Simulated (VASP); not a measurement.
# SiGe5 (P3m1) in VASP: further runs

SiGe5 is run at these levels: PBE; tasks: single point.

All numbers are computed with VASP 6.6.1; they aren't measurements. Logs are shortened: lines on timing, memory, paths and dates and some standing lists are left out, and cuts for length are marked.

## Step 1: The cell of the first run

It takes space group P3m1 (No. 156, trigonal). The conventional cell has a = 3.951 Å, b = 3.951 Å, c = 9.680 Å, α = 90.00°, β = 90.00°, γ = 120.00°. Si (site symmetry 3m) has 4 Ge at 2.38 to 2.41 Å within 3.1 Å. Within 3.2 Å of Ge (site symmetry 3m) lie 4 Ge at 2.43 to 2.45 Å. Within 3.2 Å of Ge (site symmetry 3m) lie 4 Ge at 2.43 to 2.44 Å. Ge (site symmetry 3m) has 3 Si at 2.41 Å and 1 Ge at 2.45 Å within 3.2 Å. Ge (site symmetry 3m) has 4 Ge at 2.43 to 2.44 Å within 3.2 Å. Ge (site symmetry 3m) has 1 Si at 2.38 Å and 3 Ge at 2.43 Å within 3.1 Å.

## Step 2: Single point, PBE (21.81 Å³/atom)

File INCAR:

```
SYSTEM = SiGe5
  PREC = Accurate
  ENCUT = 520
  EDIFF = 1E-7
  ISMEAR = 0
  SIGMA = 0.01
  LREAL = .FALSE.
  LASPH = .TRUE.
  NELM = 100
  ALGO = Normal
  ISIF = 2
  LWAVE = .FALSE.
  LCHARG = .TRUE.
  GGA = PE
  LELF = .TRUE.
  LVHAR = .TRUE.
  NBANDS = 46
```

File KPOINTS:

```
regular mesh
0
G
  6 6 2
  0 0 0
```

File POSCAR:

```
SiGe5
1.0
    3.9513578990      0.0000000000      0.0000000000
   -1.9756789495      3.4219763200      0.0000000000
    0.0000000000      0.0000000000      9.6796201207
Si Ge
1 5
Direct
    0.0000000000      0.0000000000      0.0001388545
    0.6666666667      0.3333333333      0.6685092886
    0.3333333333      0.6666666667      0.3313839632
    0.6666666667      0.3333333333      0.9211499591
    0.3333333333      0.6666666667      0.5831655750
    0.0000000000      0.0000000000      0.2456523596
```

Potentials or basis: VASP PAW PBE potentials, release 64 (Si, Ge_d).

Started as:

```sh
$ cat potpaw_PBE.64/Si/POTCAR potpaw_PBE.64/Ge_d/POTCAR > POTCAR
$ mpirun -np 1 vasp_std > vasp.out
```

OUTCAR:

```text
SYSTEM = SiGe5
   PREC = Accurate
   ENCUT = 520
   EDIFF = 1E-7
   ISMEAR = 0
   LREAL = .FALSE.
   LASPH = .TRUE.
   NELM = 100
   ISIF = 2
   GGA = PE

 ion  position               nearest neighbor table
   1  0.000  0.000  0.000-   6 2.38   4 2.41   4 2.41   4 2.41
   2  0.667  0.333  0.669-   5 2.43   5 2.43   5 2.43   4 2.45
   3  0.333  0.667  0.331-   6 2.43   6 2.43   6 2.43   5 2.44
   4  0.667  0.333  0.921-   1 2.41   1 2.41   1 2.41   2 2.45
   5  0.333  0.667  0.583-   2 2.43   2 2.43   2 2.43   3 2.44
   6  0.000  0.000  0.246-   1 2.38   3 2.43   3 2.43   3 2.43

  LATTYP: Found a hexagonal cell.
 ALAT       =     3.9513578990
 C/A-ratio  =     2.4496946033

  Lattice vectors:

 A1 = (   3.9513578990,   0.0000000000,   0.0000000000)
 A2 = (  -1.9756789495,   3.4219763200,   0.0000000000)
 A3 = (   0.0000000000,   0.0000000000,   9.6796201207)

Analysis of symmetry for initial positions (statically):
=====================================================================
 Subroutine PRICEL returns:
 Original cell was already a primitive cell.

 Routine SETGRP: Setting up the symmetry group for a
 hexagonal supercell.

 Subroutine GETGRP returns: Found  6 space group operations
 (whereof  6 operations were pure point group operations)
 out of a pool of 24 trial point group operations.

The static configuration has the point symmetry C_3v.

Analysis of symmetry for dynamics (positions and initial velocities):
=====================================================================
 Subroutine PRICEL returns:
 Original cell was already a primitive cell.

 Routine SETGRP: Setting up the symmetry group for a
 hexagonal supercell.

 Subroutine GETGRP returns: Found  6 space group operations
 (whereof  6 operations were pure point group operations)
 out of a pool of 24 trial point group operations.

The dynamic configuration has the point symmetry C_3v.

 Subroutine INISYM returns: Found  6 space group operations
 (whereof  6 operations are pure point group operations),
 and found     1 'primitive' translations

----------------------------------------------------------------------------------------

                                     Primitive cell

  volume of cell :     130.8825

  direct lattice vectors                    reciprocal lattice vectors
     3.951357899  0.000000000  0.000000000     0.253077556  0.146114395  0.000000000
[... 84 lines left out ...]
   LREAL  =      F    real-space projection
   EDIFFG = 0.1E-05   stopping-criterion for IOM
   NSW    =      0    number of steps for IOM
   IBRION =     -1    ionic relax: 0-MD 1-quasi-New 2-CG
   NFREE  =      0    steps in history (QN), initial steepest desc. (CG)
   ISIF   =      2    stress and relaxation
   ISYM   =      2    0-nonsym 1-usesym 2-fastsym
   POTIM  = 0.5000    time-step for ionic-motion
   TEBEG  =    0.0;   TEEND  =   0.0 temperature during run
   PSTRESS=    0.0 pullay stress
   NELECT =      74.0000    total number of electrons
   NUPDOWN=      -1.0000    fix difference up-down
   EMIN   =  10.00;   EMAX   =-10.00  energy-range for DOS
   EFERMI =   0.00;   METHOD = LEGACY
   ISMEAR =     0;   SIGMA  =   0.01  broadening in eV -4-tet -1-fermi 0-gaus
   EFERMI_NEDOS =   21; number of points for ismear=-14 and -15
   IALGO  =     38    algorithm
   IMIX   =      4    mixing-type and parameters
     AMIX     =   0.40;   BMIX     =  1.00
     AMIX_MAG =   1.60;   BMIX_MAG =  1.00
  volume/ion in A,a.u.               =      21.81       147.21
  Fermi-wavevector in a.u.,A,eV,Ry     =   1.353708  2.558136 24.933004  1.832524
  Thomas-Fermi vector in A             =   2.480940
   LORBIT       =      0    0 simple, 1 ext, 2 COOP (PROOUT), +10 PAW based schemes
   GGA     = PE    functional components
   LHFCALC =     F    Hartree Fock is set to
   AEXX    =    0.0000 exact exchange contribution
   IVDW    =     0    specifies the selected vdW correction
   LEPSILON=     F    determine dielectric tensor
   LRPA    =     F    only Hartree local field effects (RPA)
 non-spin polarized calculation
 Gauss-broadening in eV      SIGMA  =   0.01
  energy-cutoff  :      520.00
  volume of cell :      130.88
 maximum number of plane-waves:      3546
 NGX is ok and might be reduce to    30
   NGX = 15   NGY = 15   NGZ = 35

 number of electron      74.0000055 magnetization

 Free energy of the ion-electron system (eV)
  ---------------------------------------------------
  ext. energy  EPLUGINS =         0.00000000
  ---------------------------------------------------
  free energy    TOTEN  =       -27.76937820 eV

  energy without entropy =      -27.76937820  energy(sigma->0) =      -27.76937820

 E-fermi :   5.4082     XC(G=0):  -9.9292

 val. band max:        5.3225433894   @ k =   0.0000   0.0000   0.0000
 cond. band min:       5.7489307955   @ k =   0.5000   0.0000   0.5000
 fundamental gap:      0.4263874061
 Fermi energy:         5.4081989898

 k-point     1 :       0.0000    0.0000    0.0000
  band No.  band energies     occupation
      1     -19.4688      2.00000
      2     -19.4688      2.00000
      3     -19.4431      2.00000
      4     -19.4431      2.00000
      5     -19.4417      2.00000
      6     -19.4348      2.00000
[... 675 lines left out ...]
     45      11.2916      0.00000
     46      11.4731      0.00000

------------------------ aborting loop because EDIFF is reached ----------------------------------------

  FORCE on cell =-STRESS in cart. coord.  units (eV):
  Direction    XX          YY          ZZ          XY          YZ          ZX
  --------------------------------------------------------------------------------------
  -------------------------------------------------------------------------------------
  Total        3.7524590      3.7524590      3.3629962     -0.0000000      0.0000000     -0.0000000
  in kB       45.9351205     45.9351205     41.1675748     -0.0000000      0.0000000     -0.0000000
  external PRESSURE =      44.3459386 kB  Pullay stress =       0.0000000 kB

 VOLUME and BASIS-vectors are now :
 -----------------------------------------------------------------------------
  energy-cutoff  :      520.00
  volume of cell :      130.88
      direct lattice vectors                 reciprocal lattice vectors
     3.951357899  0.000000000  0.000000000     0.253077556  0.146114395  0.000000000
    -1.975678950  3.421976320  0.000000000     0.000000000  0.292228790  0.000000000
     0.000000000  0.000000000  9.679620121     0.000000000  0.000000000  0.103309839

 POSITION                                       TOTAL-FORCE (eV/Angst)
 -----------------------------------------------------------------------------------
      0.00000      0.00000      0.00134        -0.000000     -0.000000     -0.045833
      1.97568      1.14066      6.47092        -0.000000     -0.000000      0.011468
     -0.00000      2.28132      3.20767         0.000000     -0.000000      0.012918
      1.97568      1.14066      8.91638        -0.000000      0.000000      0.019956
     -0.00000      2.28132      5.64482         0.000000     -0.000000     -0.010639
      0.00000      0.00000      2.37782        -0.000000     -0.000000      0.012130
 -----------------------------------------------------------------------------------
    total drift:                                0.000000     -0.000001     -0.000320

  FREE ENERGIE OF THE ION-ELECTRON SYSTEM (eV)
  ---------------------------------------------------
  free  energy   TOTEN  =       -27.7693781985 eV

  energy  without entropy=      -27.7693781985  energy(sigma->0) =      -27.76937820
```

OSZICAR:

```text
N       E                     dE             d eps       ncg     rms          rms(c)
DAV:   1     0.803945959379E+03    0.80395E+03   -0.35411E+04  1528   0.424E+03
DAV:   2     0.123454547778E+03   -0.68049E+03   -0.65839E+03  1288   0.101E+03
DAV:   3    -0.175382462396E+02   -0.14099E+03   -0.13829E+03  1372   0.237E+02
DAV:   4    -0.278264998479E+02   -0.10288E+02   -0.10199E+02  1538   0.721E+01
DAV:   5    -0.280878668208E+02   -0.26137E+00   -0.26096E+00  1480   0.130E+01    0.623E+00
DAV:   6    -0.278715177087E+02    0.21635E+00   -0.15279E-01  1884   0.442E+00    0.369E+00
DAV:   7    -0.277629223010E+02    0.10860E+00   -0.21316E-01  1432   0.338E+00    0.277E-01
DAV:   8    -0.277673989139E+02   -0.44766E-02   -0.24710E-02  1632   0.321E+00    0.176E-01
DAV:   9    -0.277688555071E+02   -0.14566E-02   -0.29860E-03  1638   0.137E+00    0.789E-02
DAV:  10    -0.277692707509E+02   -0.41524E-03   -0.71123E-04  1558   0.327E-01    0.342E-02
DAV:  11    -0.277693662300E+02   -0.95479E-04   -0.18201E-04  1472   0.266E-01    0.111E-02
DAV:  12    -0.277693747567E+02   -0.85267E-05   -0.23067E-05  1638   0.185E-01    0.395E-03
DAV:  13    -0.277693774872E+02   -0.27305E-05   -0.11559E-05  1694   0.410E-02    0.155E-03
DAV:  14    -0.277693780388E+02   -0.55161E-06   -0.29451E-06  1588   0.409E-02    0.951E-04
DAV:  15    -0.277693781835E+02   -0.14467E-06   -0.29422E-07  1300   0.242E-02    0.461E-04
DAV:  16    -0.277693781985E+02   -0.15018E-07   -0.14038E-07   910   0.663E-03
   1 F= -.27769378E+02 E0= -.27769378E+02  d E =-.213370E-35
```

stdout:

```text
POSCAR found type information on POSCAR SiGe
 POSCAR found :  2 types and       6 ions
 scaLAPACK will be used
 LDA part: xc-table for (Slater+PW92), standard interpolation
 POSCAR, INCAR and KPOINTS ok, starting setup
 FFT: planning ... GRIDC
 FFT: planning ... GRID_SOFT
 FFT: planning ... GRID
 WAVECAR not read
 entering main loop
```

It took 45 s on 1 thread of Intel Xeon 6975P-C (Granite Rapids), shared host; peak memory 0.26 GiB.

Results:

```yaml
Free_energy: -27.7694 eV
Pressure: 4.4 GPa
Largest_force: 0.046 eV/Å
Band_gap_on_the_k_mesh: 0.43 eV (least direct gap 0.48 eV)
```

Forces in eV/Å, atoms in the order of the input:
```
Si   0.000  0.000 -0.046
Ge   0.000  0.000  0.011
Ge   0.000  0.000  0.013
Ge   0.000  0.000  0.020
Ge   0.000  0.000 -0.011
Ge   0.000  0.000  0.012
```

Levels at points of the mesh, in eV from the valence-band top:
| k point | band 33 | band 34 | band 35 | band 36 | band 37 | band 38 | band 39 | band 40 | band 41 | band 42 |
| --- | --- | --- | --- | --- | --- | --- | --- | --- | --- | --- |
| (0.00, 0.00, 0.00) | -1.07 | -1.07 | -0.05 | 0.00 | 0.00 | 0.48 | 0.70 | 0.86 | 2.48 | 2.48 |
| (0.50, 0.00, 0.00) | -3.15 | -3.10 | -3.09 | -2.06 | -1.93 | 0.62 | 0.74 | 1.68 | 1.79 | 3.78 |
| (0.00, 0.00, 0.50) | -1.47 | -0.63 | -0.63 | -0.43 | -0.43 | 0.44 | 1.24 | 1.28 | 3.00 | 3.00 |
| (0.50, 0.00, 0.50) | -3.82 | -2.92 | -2.72 | -1.43 | -1.42 | 0.43 | 0.85 | 1.17 | 2.64 | 2.73 |

Caveat: the cell stands under pressure.

## Step 3: Single point, PBE (22.51 Å³/atom)

This run uses another cell than the first one, of 22.51 Å³/atom.

File INCAR:

```
ALGO     = Normal         # electronic algorithm
EDIFF    = 1E-6           # SCF threshold, eV
ENCUT    = 520            # plane-wave cutoff, eV
GGA      = PE             # functional
ISIF     = 2              # what is computed and relaxed
ISMEAR   = 0              # smearing method
LASPH    = T              # aspherical terms in the spheres
LCHARG   = F              # write CHGCAR
LREAL    = F              # projectors in reciprocal space
LWAVE    = F              # write WAVECAR
NBANDS   = 46             # bands
NELM     = 60             # most SCF steps
PREC     = Accurate       # precision mode
SIGMA    = 0.01           # smearing width, eV
```

File KPOINTS:

```
k-points
0
Gamma
  6 6 2
```

POSCAR, as its differences from that of step 2:

```diff
@@ -2,5 +2,5 @@
 1.0
-    3.9513578990      0.0000000000      0.0000000000
-   -1.9756789495      3.4219763200      0.0000000000
-    0.0000000000      0.0000000000      9.6796201207
+    3.9929541968      0.0000000000      0.0000000000
+   -1.9964770984      3.4579997706      0.0000000000
+    0.0000000000      0.0000000000      9.7815183470
 Si Ge
```

Potentials or basis: VASP PAW PBE potentials, release 64 (Si, Ge_d).

Started as:

```sh
$ cat potpaw_PBE.64/Si/POTCAR potpaw_PBE.64/Ge_d/POTCAR > POTCAR
$ mpirun -np 1 vasp_std > vasp.out
```

Wall time 43 s (1 thread of Intel Xeon 6975P-C (Granite Rapids), shared host); peak memory 0.28 GiB.

It converged, with:

| Quantity | Value |
| --- | --- |
| Free energy | -27.8526 eV |
| Pressure | 2.0 GPa |
| Largest force | 0.022 eV/Å |
| Band gap on the k mesh | 0.28 eV |

Forces on the atoms (eV/Å):
```
Si   0.000  0.000 -0.022
Ge   0.000  0.000 -0.001
Ge   0.000  0.000  0.000
Ge   0.000  0.000  0.018
Ge   0.000  0.000  0.000
Ge   0.000  0.000  0.004
```

Stress tensor (GPa, compression positive):
```
2.11 0.00 0.00
0.00 2.11 0.00
0.00 0.00 1.67
```

Levels at points of the mesh, in eV from the valence-band top:
| k point | band 34 | band 35 | band 36 | band 37 | band 38 | band 39 | band 40 | band 41 |
| --- | --- | --- | --- | --- | --- | --- | --- | --- |
| (0.00, 0.00, 0.00) | -1.03 | -0.05 | 0.00 | 0.00 | 0.28 | 0.59 | 0.67 | 2.47 |
| (0.50, 0.00, 0.00) | -3.01 | -3.00 | -2.00 | -1.86 | 0.67 | 0.79 | 1.64 | 1.73 |
| (0.00, 0.00, 0.50) | -0.61 | -0.61 | -0.41 | -0.41 | 0.34 | 1.11 | 1.15 | 2.97 |
| (0.50, 0.00, 0.50) | -2.82 | -2.62 | -1.39 | -1.37 | 0.33 | 0.88 | 1.20 | 2.63 |
